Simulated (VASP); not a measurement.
Input of a VASP 6.6.1 run:

Contents of INCAR:

```
SYSTEM = SnO
ALGO = Normal
EDIFF = 1E-6
ENCUT = 520
GGA = PS
ISIF = 2
ISMEAR = 0
LASPH = .True.
LCHARG = .False.
LREAL = .False.
LWAVE = .False.
NBANDS = 28
NELM = 80
PREC = Accurate
SIGMA = 0.15
```

The input KPOINTS:

```
k-points
0
Gamma
  12 12 10
  0 0 0
```

File POSCAR:

```
SnO
1.0
    3.7759069760      0.0000000000      0.0000000000
    0.0000000000      3.7759069760      0.0000000000
    0.0000000000      0.0000000000      4.4366906968
Sn O
2 2
Direct
    0.0000000000      0.5000000000      0.2425296443
    0.5000000000      0.0000000000      0.7574703557
    0.0000000000      0.0000000000      0.0000000000
    0.5000000000      0.5000000000      0.0000000000
```

Potentials or basis: VASP PAW PBE potentials, release 64 (Sn_d, O).

Run with:

```bash
$ cat potpaw_PBE.64/Sn_d/POTCAR potpaw_PBE.64/O/POTCAR > POTCAR
$ mpirun -np 1 vasp_std > vasp.out
```

Q: Estimate the largest force.

A: 1.496 eV/Å.

Q: What does it give for the pressure?

A: 8.9 GPa.

Q: What does it give for the band gap on the k mesh?

A: Zero (bands 20 and 21 overlap by 0.07 eV).

Stress tensor (GPa, compression positive):
```
 8.17  0.00  0.00
 0.00  8.17  0.00
 0.00  0.00 10.23
```

Caveat: the cell stands under pressure; semilocal functionals underestimate gaps, and a narrow one can read as zero; the PAW data sets were made with another functional, which shifts forces and pressure a little; spin-orbit coupling is left out, which moves the levels of the heavy elements.

The PBEsol single point behind this (4 atoms in its input) took 93 s of wall time on one MPI rank of Intel Xeon 6975P-C (Granite Rapids). The host was shared with other jobs.
